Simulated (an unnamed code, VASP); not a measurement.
## Two plane-wave programs on MnH4

```
Mn H
1.0
     2.83727    1.63810    1.15868
    -2.83727    1.63810    1.15868
     0.00000   -3.27620    1.15868
Mn H
1 4
Direct
  0.50000 0.50000 0.50000
  0.50000 0.00000 0.50000
  0.50000 0.50000 0.00000
  0.00000 0.50000 0.50000
  0.00000 0.00000 0.00000
```

Alike in both runs: functional PBE; k mesh 4 × 4 × 4; occupations gaussian, width 0.15 eV; collinear spin.

The unnamed code relaxed the structure, and its values are those at the end. VASP's run is a single point on that final structure, the one shown.

|  | VASP | unnamed code |
| --- | --- | --- |
| version | VASP 6.6.1 | unnamed code |
| potentials or method | VASP PAW PBE potentials, release 64 (Mn_pv, H) | scalar-relativistic, plane waves, PAW |
| plane-wave cutoff (eV) | 500 | 420 |
| valence electrons in the cell | 17 | 19 |

```tsv
	VASP	unnamed code	unnamed code less VASP
gap on the k mesh at the Fermi level (eV)	none	none	-
pressure (GPa)	-0.8	-0.5	+0.31
net moment per atom (μB)	0.58	0.58	+0.002
size of the moment on the site where the two differ most (μB)	3.00	2.40	-0.600
```

Site moments also hang on the region over which each program counts them. A gap of «none» marks a metal or a gap that the smearing closes. VASP's potentials hold 17 valence electrons a cell and the unnamed code's 19, so a difference there can come from the potentials and not from the codes.

The k mesh is coarse, so the values compare programs but aren't converged.

Run times:

- unnamed code: 4.8 s of wall time on 1 thread of an Intel Xeon Platinum 8488C (Sapphire Rapids), started by `dft run input.yaml --threads 1 --pin off --max-ram 2560MiB --backend cpu --events-out ev --progress --plain --runs-dir out`.

Each run was timed once on a host shared with other jobs, which can slow it. The unnamed code's time covers its whole relaxation, of 4 steps. The unnamed code was a development build.
